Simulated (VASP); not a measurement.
**RbH2: single point with PBE**

The system is RbH2.

```xyz
6
Lattice="5.4351 0.0000 0.0000 -2.7175 4.7069 0.0000 0.0000 0.0000 9.0997" Properties=species:S:1:pos:R:3 pbc="T T T"
Rb    0.0000    3.1379    2.2749
Rb    2.7175    1.5690    6.8248
H     0.0000    3.1379    6.4425
H     2.7175    1.5690    1.8926
H     0.0000    3.1379    7.2071
H     2.7175    1.5690    2.6572
```

| Item | Value |
| --- | --- |
| Program | VASP 6.6.1 |
| Task | single point |
| Functional | PBE |
| Potentials or basis | VASP PAW PBE potentials, release 64 (Rb_sv, H) |
| Cutoff | 500 eV |
| k mesh | 6 × 6 × 4 |
| Occupations | gaussian, width 0.1 eV |
| Spin | no spin polarisation |
| Dipole correction | no |
| Further INCAR settings | ALGO = Normal; EDIFF = 1e-06; NBANDS = 20 |

The pressure is 0.0 GPa, the largest force is 0.036 eV/Å and the band gap on the k mesh is zero (bands 11 and 12 overlap by 1.12 eV).

Forces on the atoms (eV/Å):
```
Rb   0.000  0.000  0.000
Rb   0.000  0.000  0.000
H    0.000  0.000 -0.036
H    0.000  0.000 -0.036
H    0.000  0.000  0.036
H    0.000  0.000  0.036
```

Levels at points of the mesh, in eV from the Fermi level:
```
           k point  band 9  band 10  band 11  band 12  band 13  band 14
(0.00, 0.00, 0.00)   -8.83    -8.78    -0.65    -0.24     1.71     2.74
(0.50, 0.00, 0.00)   -8.70    -8.68     0.12     0.75     0.77     0.79
(0.00, 0.00, 0.50)   -8.81    -8.81    -0.51    -0.51     2.13     2.13
(0.50, 0.00, 0.50)   -8.69    -8.69     0.03     0.03     1.28     1.28
```

It took 2.8 min on 1 thread of Intel(R) Xeon(R) Processor (Emerald Rapids), on a shared host, peak memory 0.35 GiB.
